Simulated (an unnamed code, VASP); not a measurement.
SiC in VASP and in the unnamed code

File INCAR:

```
PREC = Accurate
ENCUT = 520
EDIFF = 1E-6
ISMEAR = 0
SIGMA = 0.05
LREAL = False
LASPH = True
NELM = 60
ALGO = Normal
ISIF = 2
LWAVE = False
LCHARG = False
GGA = CA
NBANDS = 16
```

KPOINTS

```
Automatic mesh
0
Gamma
  12 12 6
```

Contents of POSCAR:

```
SiC
1.0
    3.0759982064      0.0000000000      0.0000000000
   -1.5379991032      2.6638925888      0.0000000000
    0.0000000000      0.0000000000      5.0480000000
Si C
2 2
Direct
    0.2770247567      0.5540495134      0.0000000000
    0.7229752433      0.4459504866      0.5000000000
    0.3844212833      0.7688425667      0.3850000000
    0.6155787167      0.2311574333      0.8850000000
```

Input for the unnamed code:

```yaml
crystal:
  lattice:
    - [3.0759982064, 0.0, 0.0]
    - [-1.5379991032, 2.6638925888, 0.0]
    - [0.0, 0.0, 5.048]
  atoms:
    - { symbol: Si, position: [0.2770247567, 0.5540495134, 0.0] }
    - { symbol: Si, position: [0.7229752433, 0.4459504866, 0.5] }
    - { symbol: C, position: [0.3844212833, 0.7688425667, 0.385] }
    - { symbol: C, position: [0.6155787167, 0.2311574333, 0.885] }
basis:
  ecutwfc: 420
kpoints:
  mp_grid: { grid: [12, 12, 6] }
hamiltonian:
  xc: lda
scf:
  occupations: { method: gaussian, width: 0.05 }
output:
  forces: true
  stress: true
  eigenvalues: true
```

Change from the starting cell: mode 4 (262.2 1/cm) frozen in, largest displacement +0.300 Å.

Alike in both runs: task single point; functional LDA; k mesh 12 × 12 × 6; occupations gaussian, width 0.05 eV; no spin polarisation.

```csv
,VASP,unnamed code
version,VASP 6.6.1,unnamed code
potentials or method,"VASP PAW LDA potentials, release 64 (Si, C)","scalar-relativistic, plane waves, PAW"
plane-wave cutoff (eV),520,420
valence electrons in the cell,16,16
```

VASP gave:

```
gap on the k mesh at the Fermi level (eV)                     : 1.27
least direct gap on the mesh (eV)                             : 3.60
pressure (GPa)                                                : -5.1
traceless stress, the component that is largest in VASP (GPa) : -1.61
rms of the force components (eV/Å)                            : 0.934
```

Problem. Which values does the unnamed code return?

Solution. gap on the k mesh at the Fermi level (eV): 1.28; least direct gap on the mesh (eV): 3.60; pressure (GPa): -5.5; traceless stress, the component that is largest in VASP (GPa): -1.69; rms of the force components (eV/Å): 0.933.

LDA's correlation is that of Perdew and Zunger in VASP and of Perdew and Wang (1992) in the unnamed code. Atom by atom the forces differ by 0.002 eV/Å (rms over components).

Cost of the runs:

- unnamed code: 7.4 s of wall time on 2 threads of an Intel Xeon Platinum 8259CL (Skylake/Cascade Lake), started by `dft run input.yaml --threads 2 --pin off --max-ram 5120MiB --backend cpu --events-out ev --progress --plain --runs-dir out`.

Each run was timed once on a host shared with other jobs, which can slow it. A time includes anything else that the run computed. The unnamed code was a development build. These times show the scale of the cost.
